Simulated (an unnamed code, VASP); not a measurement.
## Two plane-wave programs on Ba

Contents of INCAR:

```
SYSTEM = Ba
ALGO = Normal ; EDIFF = 1E-7
ENCUT = 520 ; GGA = CA
ISIF = 2 ; ISMEAR = -1
LASPH = .True. ; LCHARG = .False.
LREAL = .False. ; LWAVE = .False.
NBANDS = 11 ; NELM = 80
PREC = Accurate ; SIGMA = 0.01
```

The input KPOINTS:

```
k-points
0
Gamma
  9 9 9
  0 0 0
```

The input POSCAR:

```
Ba
1.0
   -2.3789385306      2.3789385306      2.3789385306
    2.3789385306     -2.3789385306      2.3789385306
    2.3789385306      2.3789385306     -2.3789385306
Ba
1
Direct
    0.0000000000      0.0000000000      0.0000000000
```

Input for the unnamed code:

```yaml
crystal:
  lattice:
    - [-2.3789385306, 2.3789385306, 2.3789385306]
    - [2.3789385306, -2.3789385306, 2.3789385306]
    - [2.3789385306, 2.3789385306, -2.3789385306]
  atoms:
    - { symbol: Ba, position: [0.0, 0.0, 0.0] }
hamiltonian:
  xc: lda
  pseudopotentials:
    kind: paw
    paw:
      Ba: "pseudopotentials/Ba.paw"
basis:
  ecutwfc: 420
  fft_grid_basis: typed
kpoints:
  mp_grid: { grid: [9, 9, 9], shift: [0, 0, 0] }
magnetization:
  spin_polarized: false
scf:
  occupations: { method: fermi_dirac, width: 0.01 }
  lower_state_search: "off"
output:
  stress: true
```

Alike in both runs: task single point; functional LDA; k mesh 9 × 9 × 9; occupations fermi-dirac, width 0.01 eV; no spin polarisation.

```csv
,VASP,unnamed code
version,VASP 6.6.1,unnamed code
potentials or method,"VASP PAW LDA potentials, release 64 (Ba_sv), cutoff 520 eV","plane waves (420 eV) with PAW, scalar-relativistic"
valence electrons in the cell,10,10
```

The unnamed code gave:

- pressure (GPa): 0.0

Question: What did VASP give for the same quantities?

Answer: Pressure (GPa): 0.1.

LDA's correlation is that of Perdew and Zunger in VASP and of Perdew and Wang (1992) in the unnamed code.

Neither program's run includes spin-orbit coupling.

Time and hardware:

- unnamed code: 0.75 s of wall time on 2 threads of an Arm Neoverse V1, started by `dft run input.yaml --threads 2 --pin off --max-ram 5120MiB --backend cpu --events-out ev --progress --plain --runs-dir out`.

Each time is that of a single run on a shared host, so it is rough. A time includes anything else that the run computed. The unnamed code was a development build.
